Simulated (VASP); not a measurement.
Set up this calculation in VASP 6.6.1, as the native input.

| Quantity | Value |
| --- | --- |
| Task | single point |
| Functional | PBEsol |
| Potentials or basis | VASP PAW PBE potentials, release 64 (In_d, Sb, Al) |
| Cutoff | 400 eV |
| k mesh | 6 × 6 × 3 |
| Occupations | fermi-dirac, width 0.05 eV |
| Spin | no spin polarisation |
| Dipole correction | no |
| Further INCAR settings | ALGO = Normal; EDIFF = 1e-06; NBANDS = 26 |

The structure of Al2InSb3 (an interface model) lies in POSCAR:

```
Al2InSb3
1.0
    3.0786230000     -3.0786230000      0.0000000000
    0.0000000000      3.0786230000     -3.0786230000
    6.3689030000      6.3689030000      6.3689030000
In Sb Al
1 3 2
Direct
    0.0000000000      0.0000000000      0.0000000000
    0.0000000000      0.0000000000      0.2666160000
    0.3333330000      0.6666670000      0.5971800000
    0.6666670000      0.3333330000      0.9194360000
    0.3333330000      0.6666670000      0.3554880000
    0.6666670000      0.3333330000      0.6777440000
```

These files were run (other wordings do the same):

INCAR

```
PREC     = Accurate       # precision mode
ENCUT    = 400            # plane-wave cutoff, eV
EDIFF    = 1E-6           # SCF threshold, eV
ISMEAR   = -1             # smearing method
SIGMA    = 0.05           # smearing width, eV
LREAL    = F              # projectors in reciprocal space
LASPH    = T              # aspherical terms in the spheres
NELM     = 120            # most SCF steps
ALGO     = Normal         # electronic algorithm
ISIF     = 2              # what is computed and relaxed
LWAVE    = F              # write WAVECAR
LCHARG   = F              # write CHGCAR
GGA      = PS             # functional
NBANDS   = 26             # bands
GGA_COMPAT= F
```

KPOINTS

```
regular mesh
0
Gamma
  6 6 3
```

Potentials or basis: VASP PAW PBE potentials, release 64 (In_d, Sb, Al).

Command:

```console
$ cat potpaw_PBE.64/In_d/POTCAR potpaw_PBE.64/Sb/POTCAR potpaw_PBE.64/Al/POTCAR > POTCAR
$ mpirun -np 1 vasp_std > vasp.out
```

It gave:

| Quantity | Value |
| --- | --- |
| Pressure | 1.9 GPa |
| Largest force | 1.352 eV/Å |
| Band gap on the k mesh | 0.83 eV, direct |

Caveat: the PAW data sets were made with another functional, which shifts forces and pressure a little; spin-orbit coupling is left out, which moves the levels of the heavy elements.

It took 2.1 min on 1 thread of Intel Xeon 8259CL, on a shared host, peak memory 0.25 GiB.
